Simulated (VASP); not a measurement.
# Sn32O64F (a cell with a defect) in VASP: notebook, part 2 of 2

VASP 6.6.1. Earlier steps stand in the parts before.

## Step 3: Single point, PBE, collinear spin

INCAR

```
SYSTEM = Sn32O64F
PREC = Accurate ; ENCUT = 520
EDIFF = 1E-7 ; ISMEAR = -1
SIGMA = 0.01 ; LREAL = Auto
LASPH = .TRUE. ; NELM = 150
ALGO = Normal ; ISIF = 2
LWAVE = .FALSE. ; LCHARG = .TRUE.
ISPIN = 2 ; MAGMOM = 0 0 0 0 0 0 0 0 0 0 0 0 0 0 0 0 0 0 0 0 0 0 0 0 0 0 0 0 0 0 0 0 0.02 0 0 0 0 0 0 0 0 0 0 0.38 0 0 0 0.07 0 0 0 0 0 0 0 0 0 0 0 0 0 0 0 0 0.01 0 0 0 0 0 0 0 0 0 0 0.03 0 0 0 0.3 0 0 0 0 0 0 0 0 0 0 0 0 0 0 0 0 0.25
LORBIT = 11 ; NUPDOWN = 1.0
GGA = PE ; LELF = .TRUE.
LVHAR = .TRUE. ; NBANDS = 478
LUSENCCL = .FALSE.
```

KPOINTS

```
Automatic mesh
0
G
  1 1 1
  0 0 0
```

POSCAR

```
Sn32O64F
1.0
    0.0000000000      9.6549200600      6.4759066800
    9.6549200600      0.0000000000      6.4759066800
    9.6549200600      9.6549200600      0.0000000000
Sn O F
32 64 1
Direct
    0.1259353682      0.1263412752      0.1233379541
    0.3745179112      0.3763820385      0.3750438620
   -0.0010659280     -0.0017607033      0.0011695021
    0.2531972748      0.2496297672      0.2477669973
    0.1248570617      0.1247206546      0.6235329773
    0.3765797823      0.3769770926      0.8736860848
    0.0015504156      0.0010492204      0.4982012105
    0.2409436825      0.2517019280      0.7523978408
    0.1268329202      0.6261042731      0.1241100171
    0.3762178889      0.8742446950      0.3758778255
   -0.0001580223      0.5012083246      0.0006459600
    0.2505249312      0.7511746486      0.2498703046
    0.1246549231      0.6266157855      0.6253033319
    0.3751816125      0.8772292700      0.8744446843
    0.0001328171      0.5010861103      0.5004945284
    0.2511945876      0.7500476045      0.7500875504
    0.6254844942      0.1249897236      0.1254908588
    0.8796497215      0.3759163949      0.3737246125
    0.4998506974      0.0022780640      0.0005571744
    0.7499018563      0.2512449052      0.2504992802
    0.6279478086      0.1240074373      0.6236703223
    0.8736930498      0.3767386504      0.8766407588
    0.5001858430      0.0012963680      0.5001021905
    0.7529457748      0.2484965437      0.7521514098
    0.6247221941      0.6267854944      0.1237564008
    0.8755511335      0.8760295424      0.3744571446
    0.4999748232      0.5016393631     -0.0004786109
    0.7496155246      0.7487917995      0.2508420597
    0.6244721829      0.6268264230      0.6238679303
    0.8754297774      0.8748591875      0.8751287870
    0.4990804517      0.4978369406      0.5011471981
    0.7504217439      0.7503699568      0.7492260947
    0.0335958944      0.2221923808      0.3670302088
    0.2794493897      0.4720605132      0.1237872996
    0.2233701856      0.0280878851      0.3745997576
    0.4733184155      0.2795082142      0.1238120594
    0.0004249494      0.0006998352      0.1528664285
    0.2508158011      0.2507281773      0.4018581684
    0.0015101964      0.0004129320      0.3452146837
    0.2510722513      0.2510738049      0.0944550010
    0.0240082184      0.2208195838      0.8795450939
    0.2765642517      0.4723846198      0.6272825897
    0.2195324749      0.0292377869      0.8745629640
    0.4535884248      0.2736353035      0.5995329824
    0.0008497718     -0.0007727170      0.6528296953
    0.2553007834      0.2494194297      0.8997842852
   -0.0006074783      0.0006127286      0.8461928327
    0.2416836767      0.2546238149      0.5963400407
    0.0287554777      0.7224211900      0.3748351244
    0.2787866551      0.9727710650      0.1245763946
    0.2216880016      0.5301555997      0.3742523028
    0.4719525402      0.7810412723      0.1223509822
    0.0001089706      0.5019069109      0.1534873296
    0.2505044255      0.7503461611      0.4036956052
    0.0033145804      0.5009185968      0.3454941078
    0.2504646621      0.7521050661      0.0958052168
    0.0291241599      0.7223970155      0.8746968915
    0.2787335789      0.9725932855      0.6256239865
    0.2203316454      0.5286365284      0.8782448249
    0.4721152963      0.7812298183      0.6254002641
   -0.0013845819      0.5015979358      0.6545730040
    0.2506823190      0.7514391322      0.9031507454
    0.0000650024      0.5006023419      0.8473098022
    0.2496381411      0.7514213739      0.5969833689
    0.5281944197      0.2228190275      0.3754208299
    0.7782801859      0.4721794640      0.1258746850
    0.7222100431      0.0302002742      0.3756746555
    0.9717503089      0.2792667919      0.1251992188
    0.5008854042     -0.0014971085      0.1553706767
    0.7495198461      0.2530954355      0.4051835518
    0.5009135220      0.0002740584      0.3470456479
    0.7490044879      0.2508450034      0.0980114324
    0.5304561107      0.2224169989      0.8868098961
    0.7771426774      0.4700781982      0.6223781799
    0.7211462647      0.0273938609      0.8775113010
    0.9744710870      0.2801719154      0.6281620683
    0.5039607788     -0.0033931888      0.6538166994
    0.7523835406      0.2500878230      0.9043308496
    0.4992579820      0.0061154215      0.8440831248
    0.7959843472      0.2248429016      0.5908147062
    0.5289086995      0.7202959910      0.3744218248
    0.7781689592      0.9707177311      0.1259339174
    0.7216375522      0.5266962178      0.3781074414
    0.9712513717      0.7775417409      0.1260187180
    0.5001170459      0.5005843724      0.1531946294
    0.7500410354      0.7515891580      0.4027691309
    0.4983746173      0.5055337651      0.3438408489
    0.7509218062      0.7491297665      0.0966412963
    0.5288202770      0.7231571527      0.8756649923
    0.7796034428      0.9704344376      0.6225097716
    0.7212447274      0.5295132591      0.8753026188
    0.9719479910      0.7794052264      0.6244911203
    0.4849838350      0.5174801165      0.6530483736
    0.7508764778      0.7506814477      0.9025124577
    0.5014535297      0.5022290928      0.8452023638
    0.7516305998      0.7486807049      0.5960610350
    0.5826338704      0.3000798997      0.6483692789
```

Potentials or basis: VASP PAW PBE potentials, release 64 (Sn_d, O, F).

Started as:

```sh
$ cat potpaw_PBE.64/Sn_d/POTCAR potpaw_PBE.64/O/POTCAR potpaw_PBE.64/F/POTCAR > POTCAR
$ mpirun -np 1 vasp_gam > vasp.out
```

It took 7.9 min on 1 × NVIDIA H100 80GB with 1 thread of AMD EPYC 7R13 (Zen 3), shared host; peak memory 2.5 GiB.

Results (log left out):

* Free energy: -596.2556 eV
* Pressure: 1.0 GPa
* Largest force: 0.064 eV/Å
* Net moment: 1.00 μB per cell
* Site moments: Sn -0.00, +0.00, -0.01 (each value once); O +0.02, -0.00, +0.00, +0.32, +0.06, +0.25 (each value once); F +0.22 μB
* Valence electrons inside the program's atomic spheres: Sn 12.22, 12.24, 12.25, 12.28, 12.23, 12.17, 12.15 (each value once); O 5.05, 5.04, 4.96, 5.03, 4.97 (each value once); F 6.07

Forces on the atoms (eV/Å):
```
Sn   0.006  0.000  0.001
Sn   0.003 -0.006  0.004
Sn   0.007 -0.006 -0.001
Sn  -0.003  0.001  0.000
Sn  -0.005  0.001 -0.011
Sn   0.000  0.000  0.001
Sn   0.005 -0.004 -0.003
Sn   0.011  0.001 -0.009
Sn  -0.001  0.001 -0.001
Sn  -0.009  0.005  0.006
Sn  -0.002  0.002  0.002
Sn   0.000  0.004 -0.004
Sn   0.000 -0.005  0.002
Sn   0.007 -0.005  0.002
Sn  -0.005  0.000  0.005
Sn   0.003  0.000  0.001
Sn  -0.001  0.000  0.000
Sn   0.003 -0.012  0.005
Sn   0.001  0.003 -0.011
Sn   0.001  0.008  0.001
Sn  -0.043  0.002 -0.015
Sn   0.008 -0.003  0.000
Sn  -0.002  0.006  0.001
Sn   0.002  0.001 -0.006
Sn   0.005 -0.005  0.002
Sn   0.004  0.000  0.003
Sn  -0.007  0.006 -0.002
Sn  -0.001 -0.007 -0.001
Sn   0.008 -0.003  0.002
Sn  -0.003 -0.001  0.001
Sn   0.014 -0.006  0.002
Sn   0.002  0.001 -0.002
O    0.016 -0.016 -0.006
O    0.017 -0.012 -0.004
O   -0.014  0.013  0.000
O   -0.016  0.014  0.001
O   -0.013 -0.013  0.001
O   -0.013 -0.012  0.001
O    0.012  0.010 -0.001
O    0.012  0.014  0.000
O    0.019 -0.017 -0.006
O    0.009 -0.007 -0.003
O   -0.015  0.015  0.005
O   -0.041  0.017  0.017
O   -0.012 -0.013 -0.002
O   -0.017 -0.012  0.000
O    0.011  0.011  0.004
O    0.015  0.012  0.006
O    0.011 -0.016  0.000
O    0.011 -0.016  0.001
O   -0.016  0.012  0.002
O   -0.015  0.014  0.001
O   -0.013 -0.014 -0.003
O   -0.014 -0.014  0.000
O    0.016  0.015 -0.001
O    0.016  0.014  0.002
O    0.012 -0.016  0.003
O    0.013 -0.014 -0.001
O   -0.015  0.017  0.001
O   -0.016  0.016 -0.003
O   -0.014 -0.010 -0.003
O   -0.012 -0.014  0.002
O    0.013  0.016  0.000
O    0.016  0.013  0.000
O    0.015 -0.015  0.000
O    0.012 -0.013  0.002
O   -0.014  0.016  0.002
O   -0.014  0.014  0.000
O   -0.012 -0.016  0.001
O   -0.013 -0.021  0.005
O    0.015  0.014  0.000
O    0.012  0.014  0.000
O    0.018 -0.012  0.006
O    0.011 -0.019 -0.002
O   -0.019  0.013 -0.002
O   -0.014  0.017  0.002
O   -0.013 -0.014  0.000
O   -0.016 -0.014  0.001
O    0.024  0.014  0.000
O   -0.004  0.014 -0.018
O    0.014 -0.014  0.003
O    0.015 -0.012 -0.001
O   -0.020  0.023 -0.006
O   -0.015  0.015 -0.003
O   -0.013 -0.011 -0.001
O   -0.012 -0.014  0.003
O    0.016  0.018 -0.004
O    0.013  0.014 -0.001
O    0.017 -0.015  0.002
O    0.009 -0.011  0.002
O   -0.017  0.013  0.001
O   -0.014  0.015 -0.002
O   -0.015 -0.020 -0.002
O   -0.015 -0.014  0.000
O    0.010  0.013 -0.001
O    0.010  0.016 -0.001
F    0.059  0.004  0.023
```

Stress tensor (GPa, compression positive):
```
 0.96 -0.12 -0.03
-0.12  1.15  0.28
-0.03  0.28  0.96
```

Caveat: the k points lie up to 0.67 Å⁻¹ apart; the total moment is fixed, so each spin has its own Fermi level and the state may be an excited one.
